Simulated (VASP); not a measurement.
# PbF2 (Fm-3m) in VASP: single point with LDA

Aim: the single point of PbF2 with LDA.

Everything below comes from runs of VASP 6.6.1. Logs are shortened: lines on timing, memory, paths and dates and some standing lists are left out, and cuts for length are marked.

## (1) The cell of the first run

The structure is cubic, space group Fm-3m (No. 225). The conventional cell has a = 5.927 Å, b = 5.927 Å, c = 5.927 Å, α = 90.00°, β = 90.00°, γ = 90.00°. Pb (site symmetry m-3m) has 8 F at 2.57 Å within 3.4 Å. F (site symmetry -43m) has 4 Pb at 2.57 Å and 6 F at 2.96 Å within 3.4 Å.

## (2) Single point, LDA

Contents of INCAR:

```
PREC = Accurate
ENCUT = 600
EDIFF = 1E-6
ISMEAR = 0
SIGMA = 0.01
LREAL = False
LASPH = True
NELM = 120
ALGO = Normal
ISIF = 2
LWAVE = False
LCHARG = False
NBANDS = 21
GGA_COMPAT = False
```

Contents of KPOINTS:

```
regular mesh
0
Gamma
  3 3 3
```

Contents of POSCAR:

```
PbF2
1.0
    0.0000000000      2.9636600000      2.9636600000
    2.9636600000      0.0000000000      2.9636600000
    2.9636600000      2.9636600000      0.0000000000
Pb F
1 2
Direct
    0.0000000000      0.0000000000      0.0000000000
    0.2500000000      0.2500000000      0.2500000000
    0.7500000000      0.7500000000      0.7500000000
```

Potentials or basis: VASP PAW LDA potentials, release 64 (Pb_d, F).

The run is started by

```
$ cat potpaw_LDA.64/Pb_d/POTCAR potpaw_LDA.64/F/POTCAR > POTCAR
$ mpirun -np 1 vasp_std > vasp.out
```

OUTCAR:

```text
PREC = Accurate
   ENCUT = 600
   EDIFF = 1E-6
   ISMEAR = 0
   LREAL = False
   LASPH = True
   NELM = 120
   ISIF = 2

 ion  position               nearest neighbor table
   1  0.000  0.000  0.000-   3 2.57   3 2.57   3 2.57   2 2.57   2 2.57   2 2.57   3 2.57   2 2.57

   2  0.250  0.250  0.250-   1 2.57   1 2.57   1 2.57   1 2.57
   3  0.750  0.750  0.750-   1 2.57   1 2.57   1 2.57   1 2.57

  LATTYP: Found a face centered cubic cell.
 ALAT       =     5.9273200000

  Lattice vectors:

 A1 = (   0.0000000000,   2.9636600000,   2.9636600000)
 A2 = (   2.9636600000,   0.0000000000,   2.9636600000)
 A3 = (   2.9636600000,   2.9636600000,   0.0000000000)

Analysis of symmetry for initial positions (statically):
=====================================================================
 Subroutine PRICEL returns:
 Original cell was already a primitive cell.

 Routine SETGRP: Setting up the symmetry group for a
 face centered cubic supercell.

 Subroutine GETGRP returns: Found 48 space group operations
 (whereof 48 operations were pure point group operations)
 out of a pool of 48 trial point group operations.

The static configuration has the point symmetry O_h .

Analysis of symmetry for dynamics (positions and initial velocities):
=====================================================================
 Subroutine PRICEL returns:
 Original cell was already a primitive cell.

 Routine SETGRP: Setting up the symmetry group for a
 face centered cubic supercell.

 Subroutine GETGRP returns: Found 48 space group operations
 (whereof 48 operations were pure point group operations)
 out of a pool of 48 trial point group operations.

The dynamic configuration has the point symmetry O_h .

 Subroutine INISYM returns: Found 48 space group operations
 (whereof 48 operations are pure point group operations),
 and found     1 'primitive' translations

----------------------------------------------------------------------------------------

                                     Primitive cell

  volume of cell :      52.0613

  direct lattice vectors                    reciprocal lattice vectors
     0.000000000  2.963660000  2.963660000    -0.168710311  0.168710311  0.168710311
     2.963660000  0.000000000  2.963660000     0.168710311 -0.168710311  0.168710311
     2.963660000  2.963660000  0.000000000     0.168710311  0.168710311 -0.168710311

  length of vectors
     4.191248166  4.191248166  4.191248166     0.292214830  0.292214830  0.292214830
[... 54 lines left out ...]
   ISTART =      0    job   : 0-new  1-cont  2-samecut
   ICHARG =      2    charge: 1-file 2-atom 10-const
   ISPIN  =      1    spin polarized calculation?
   LNONCOLLINEAR =      F non collinear calculations
   LSORBIT =      F    spin-orbit coupling
   LASPH  =      T    aspherical Exc in radial PAW
   ENCUT  =  600.0 eV  44.10 Ry    6.64 a.u.   8.37  8.37  8.37*2*pi/ulx,y,z
   NELM   =    120;   NELMIN=  2; NELMDL= -5     # of ELM steps
   EDIFF  = 0.1E-05   stopping-criterion for ELM
   LREAL  =      F    real-space projection
[... 7 lines left out ...]
   TEBEG  =    0.0;   TEEND  =   0.0 temperature during run
   PSTRESS=    0.0 pullay stress
   NELECT =      28.0000    total number of electrons
   NUPDOWN=      -1.0000    fix difference up-down
   EMIN   =  10.00;   EMAX   =-10.00  energy-range for DOS
   EFERMI =   0.00;   METHOD = LEGACY
   ISMEAR =     0;   SIGMA  =   0.01  broadening in eV -4-tet -1-fermi 0-gaus
   EFERMI_NEDOS =   21; number of points for ismear=-14 and -15
   IALGO  =     38    algorithm
   IMIX   =      4    mixing-type and parameters
     AMIX     =   0.40;   BMIX     =  1.00
     AMIX_MAG =   1.60;   BMIX_MAG =  1.00
  volume/ion in A,a.u.               =      17.35       117.11
  Fermi-wavevector in a.u.,A,eV,Ry     =   1.331340  2.515869 24.115883  1.772467
  Thomas-Fermi vector in A             =   2.460359
   LORBIT       =      0    0 simple, 1 ext, 2 COOP (PROOUT), +10 PAW based schemes
   GGA     = CA    functional components
   LHFCALC =     F    Hartree Fock is set to
   AEXX    =    0.0000 exact exchange contribution
   IVDW    =     0    specifies the selected vdW correction
   LEPSILON=     F    determine dielectric tensor
   LRPA    =     F    only Hartree local field effects (RPA)
 non-spin polarized calculation
 Gauss-broadening in eV      SIGMA  =   0.01
  energy-cutoff  :      600.00
  volume of cell :       52.06
 maximum number of plane-waves:      1807
 NGX is ok and might be reduce to    36
   NGX = 17   NGY = 17   NGZ = 17

 number of electron      28.0000008 magnetization

 Free energy of the ion-electron system (eV)
  ---------------------------------------------------
  ext. energy  EPLUGINS =         0.00000000
  ---------------------------------------------------
  free energy    TOTEN  =       -15.91869210 eV

  energy without entropy =      -15.91869210  energy(sigma->0) =      -15.91869210

 E-fermi :   1.5920     XC(G=0): -10.0641

 val. band max:        1.4808569093   @ k =  -0.3333   0.3333   0.0000
 cond. band min:       5.9386649957   @ k =   0.3333   0.3333   0.0000
 fundamental gap:      4.4578080864
 Fermi energy:         1.5919683296

 k-point     1 :       0.0000    0.0000    0.0000
  band No.  band energies     occupation
      1     -19.2002      2.00000
      2     -18.5288      2.00000
      3     -12.8350      2.00000
      4     -12.8350      2.00000
      5     -12.8350      2.00000
      6     -12.7624      2.00000
[... 85 lines left out ...]
     20      17.1470      0.00000
     21      17.8524      0.00000

------------------------ aborting loop because EDIFF is reached ----------------------------------------

  FORCE on cell =-STRESS in cart. coord.  units (eV):
  Direction    XX          YY          ZZ          XY          YZ          ZX
  --------------------------------------------------------------------------------------
  -------------------------------------------------------------------------------------
  Total       -1.4938149     -1.4938149     -1.4938149      0.0000000     -0.0000000     -0.0000000
  in kB      -45.9718762    -45.9718762    -45.9718762      0.0000000     -0.0000000     -0.0000000
  external PRESSURE =     -45.9718762 kB  Pullay stress =       0.0000000 kB

 VOLUME and BASIS-vectors are now :
 -----------------------------------------------------------------------------
  energy-cutoff  :      600.00
  volume of cell :       52.06
      direct lattice vectors                 reciprocal lattice vectors
     0.000000000  2.963660000  2.963660000    -0.168710311  0.168710311  0.168710311
     2.963660000  0.000000000  2.963660000     0.168710311 -0.168710311  0.168710311
     2.963660000  2.963660000  0.000000000     0.168710311  0.168710311 -0.168710311

 POSITION                                       TOTAL-FORCE (eV/Angst)
 -----------------------------------------------------------------------------------
      0.00000      0.00000      0.00000        -0.000000     -0.000000      0.000000
      1.48183      1.48183      1.48183         0.000000      0.000000      0.000000
      4.44549      4.44549      4.44549        -0.000000     -0.000000     -0.000000
 -----------------------------------------------------------------------------------
    total drift:                                0.000000      0.000000      0.000000

  FREE ENERGIE OF THE ION-ELECTRON SYSTEM (eV)
  ---------------------------------------------------
  free  energy   TOTEN  =       -15.9186921005 eV

  energy  without entropy=      -15.9186921005  energy(sigma->0) =      -15.91869210
```

OSZICAR:

```text
N       E                     dE             d eps       ncg     rms          rms(c)
DAV:   1     0.317463743227E+03    0.31746E+03   -0.16000E+04   168   0.170E+03
DAV:   2     0.137143561977E+02   -0.30375E+03   -0.28356E+03   178   0.439E+02
DAV:   3    -0.168368394774E+02   -0.30551E+02   -0.30098E+02   188   0.147E+02
DAV:   4    -0.177097712205E+02   -0.87293E+00   -0.87201E+00   198   0.264E+01
DAV:   5    -0.177367383884E+02   -0.26967E-01   -0.26965E-01   217   0.479E+00    0.750E+00
DAV:   6    -0.159952066742E+02    0.17415E+01   -0.82375E+00   223   0.225E+01    0.271E+00
DAV:   7    -0.159530636159E+02    0.42143E-01   -0.42816E-01   188   0.404E+00    0.147E+00
DAV:   8    -0.159211787822E+02    0.31885E-01   -0.10483E-01   178   0.326E+00    0.492E-01
DAV:   9    -0.159184270400E+02    0.27517E-02   -0.16028E-02   232   0.925E-01    0.923E-02
DAV:  10    -0.159187302404E+02   -0.30320E-03   -0.75628E-04   178   0.298E-01    0.354E-02
DAV:  11    -0.159186915306E+02    0.38710E-04   -0.86514E-05   206   0.901E-02    0.111E-02
DAV:  12    -0.159186920688E+02   -0.53822E-06   -0.23018E-05   196   0.518E-02    0.451E-03
DAV:  13    -0.159186921005E+02   -0.31648E-07   -0.24061E-06   190   0.167E-02
   1 F= -.15918692E+02 E0= -.15918692E+02  d E =-.605817E-56
```

stdout:

```text
POSCAR found type information on POSCAR PbF
 POSCAR found :  2 types and       3 ions
 scaLAPACK will be used
 LDA part: xc-table for (Slater(with rela. corr.)+CA(PZ))
 , standard interpolation
 POSCAR, INCAR and KPOINTS ok, starting setup
 FFT: planning ... GRIDC
 FFT: planning ... GRID_SOFT
 FFT: planning ... GRID
 WAVECAR not read
 entering main loop
```

Run time: 9.5 s. Hardware: 1 thread of AMD EPYC 7R13 (Zen 3), shared host; peak memory 0.14 GiB.

Results:

| Property | Result |
| --- | --- |
| Free energy | -15.9187 eV |
| Pressure | -4.6 GPa |
| Band gap on the k mesh | 4.46 eV (least direct gap 4.99 eV) |

Caveat: the k points lie up to 0.61 Å⁻¹ apart; spin-orbit coupling is left out, which moves the levels of the heavy elements; an odd mesh through Γ misses points on the zone boundary, where band edges can lie.
